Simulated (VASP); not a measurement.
Set up this calculation in VASP 6.6.1, as the native input.

```
Task                   : single point
Functional             : PBEsol
Potentials or basis    : VASP PAW PBE potentials, release 64 (Mn_pv, Cu)
Cutoff                 : 520 eV
k mesh                 : 12 × 12 × 12
Occupations            : gaussian, width 0.1 eV
Spin                   : no spin polarisation
Dipole correction      : no
Further INCAR settings : ALGO = Fast; EDIFF = 1e-07; NBANDS = 33
```

The structure of Mn3Cu lies in POSCAR:

```
Mn3Cu
1.0
    3.4785201129      0.0000000000      0.0000000000
    0.0000000000      3.4785201129      0.0000000000
    0.0000000000      0.0000000000      3.4785201129
Mn Cu
3 1
Direct
    0.0000000000      0.5000000000      0.5000000000
    0.5000000000      0.0000000000      0.5000000000
    0.5000000000      0.5000000000      0.0000000000
    0.0000000000      0.0000000000      0.0000000000
```

One way to write it, as run:

INCAR

```
ALGO     = Fast           # electronic algorithm
EDIFF    = 1E-7           # SCF threshold, eV
ENCUT    = 520            # plane-wave cutoff, eV
GGA      = PS             # functional
ISIF     = 2              # what is computed and relaxed
ISMEAR   = 0              # smearing method
LASPH    = True           # aspherical terms in the spheres
LCHARG   = False          # write CHGCAR
LREAL    = False          # projectors in reciprocal space
LWAVE    = False          # write WAVECAR
NBANDS   = 33             # bands
NELM     = 100            # most SCF steps
PREC     = Accurate       # precision mode
SIGMA    = 0.1            # smearing width, eV
```

KPOINTS

```
k-points
0
Gamma
  12 12 12
```

Potentials or basis: VASP PAW PBE potentials, release 64 (Mn_pv, Cu).

Run with:

```sh
$ cat potpaw_PBE.64/Mn_pv/POTCAR potpaw_PBE.64/Cu/POTCAR > POTCAR
$ mpirun -np 1 vasp_std > vasp.out
```

It gave:

- Pressure: 0.2 GPa
- Band gap on the k mesh: zero (bands 25 and 26 overlap by 1.36 eV)

Caveat: the PAW data sets were made with another functional, which shifts forces and pressure a little; the run has no spin polarisation.

Run time: 2.9 min on 1 thread of Intel(R) Xeon(R) Platinum 8488C (Sapphire Rapids) (shared host), peak memory 0.22 GiB.
